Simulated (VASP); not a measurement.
Here is a VASP 6.6.1 calculation.

The input INCAR:

```
SYSTEM = Ir4W
PREC     = Accurate       ! precision mode
ENCUT    = 500            ! plane-wave cutoff, eV
EDIFF    = 1E-6           ! SCF threshold, eV
ISMEAR   = 0              ! smearing method
SIGMA    = 0.2            ! smearing width, eV
LREAL    = .FALSE.        ! projectors in reciprocal space
LASPH    = .TRUE.         ! aspherical terms in the spheres
NELM     = 120            ! most SCF steps
ALGO     = Normal         ! electronic algorithm
ISIF     = 2              ! what is computed and relaxed
LWAVE    = .FALSE.        ! write WAVECAR
LCHARG   = .TRUE.         ! write CHGCAR
GGA      = PE             ! functional
LELF     = .TRUE.         ! ELF
LVHAR    = .TRUE.       
NBANDS   = 33             ! bands
GGA_COMPAT= .FALSE.
```

The input KPOINTS:

```
regular mesh
0
G
  4 4 4
  0 0 0
```

The input POSCAR:

```
Ir4W
1.0
    4.3203686246     -0.0000000028      0.0000000000
   -2.1601843098      3.7415489840      0.0000000000
    0.0000000000      0.0000000000      5.3035276480
Ir W
4 1
Direct
    0.3333333333      0.6666666667      0.7372235835
    0.3333333333      0.6666666667      0.2627764165
    0.6666666667      0.3333333333      0.2627764165
    0.6666666667      0.3333333333      0.7372235835
    0.0000000000      0.0000000000      0.0000000000
```

Potentials or basis: VASP PAW PBE potentials, release 64 (Ir, W_sv).

The run is started by

```bash
$ cat potpaw_PBE.64/Ir/POTCAR potpaw_PBE.64/W_sv/POTCAR > POTCAR
$ mpirun -np 1 vasp_std > vasp.out
```

(1) What does it give for the largest force?

(2) Predict the band gap on the k mesh.

(3) Estimate the pressure.

## Answers

(1) 0.010 eV/Å.

(2) zero (bands 25 and 26 overlap by 0.93 eV).

(3) 0.2 GPa.

Caveat: the k points lie up to 0.42 Å⁻¹ apart, too coarse for converged energies and pressures of a metal; spin-orbit coupling is left out, which moves the levels of the heavy elements.

Time and hardware: the PBE single point behind this (5 atoms in its input) took 62 s (wall time) on one MPI rank of Intel Xeon 8481C. The host was shared with other jobs, which can slow a run.
